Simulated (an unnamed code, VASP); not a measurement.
Ru: VASP beside the unnamed code

```
Ru
1.0
     2.70366    0.00000    0.00000
    -1.35183    2.34144    0.00000
     0.00000    0.00000    4.26349
Ru
2
Cartesian
  0.0000 1.5610 1.0659
  1.3518 0.7805 3.1976
```

Alike in both runs: functional r2SCAN; k mesh 18 × 18 × 12; occupations gaussian, width 0.2 eV; no spin polarisation.

The unnamed code relaxed the structure, and its values are those at the end. VASP's run is a single point on that final structure, the one shown.

|  | VASP | unnamed code |
| --- | --- | --- |
| version | VASP 6.6.1 | unnamed code |
| potentials or method | VASP PAW PBE potentials, release 64 (Ru_pv) | scalar-relativistic, plane waves, PAW |
| plane-wave cutoff (eV) | 550 | 500 |
| valence electrons in the cell | 28 | 32 |

```tsv
	VASP	unnamed code	unnamed code less VASP
gap on the k mesh at the Fermi level (eV)	none	none	-
pressure (GPa)	1.5	0.0	-1.53
```

VASP's potentials were made for PBE, not for r2SCAN. A gap of «none» marks a metal or a gap that the smearing closes. The functional is the same, so the differences come from potentials, cutoffs and numerics. VASP's potentials hold 28 valence electrons a cell and the unnamed code's 32, so a difference there can come from the potentials and not from the codes.

How long it took:

|  | VASP | unnamed code |
| --- | --- | --- |
| wall time | not given | 14 s |
| run on | 1 core | 8 threads |
| processor | Intel Xeon 6975P-C (Granite Rapids) | Arm Neoverse V1 |
| launch command | `mpirun -np 1 vasp_std > vasp.out` | `dft run input.yaml --threads 8 --pin off --max-ram 20480MiB --backend cpu --events-out ev --progress --plain --runs-dir out` |

Each time is that of a single run on a shared host, so it is rough. The unnamed code's time covers its whole relaxation, of 5 steps. The unnamed code was a development build. These times show the scale of the cost.
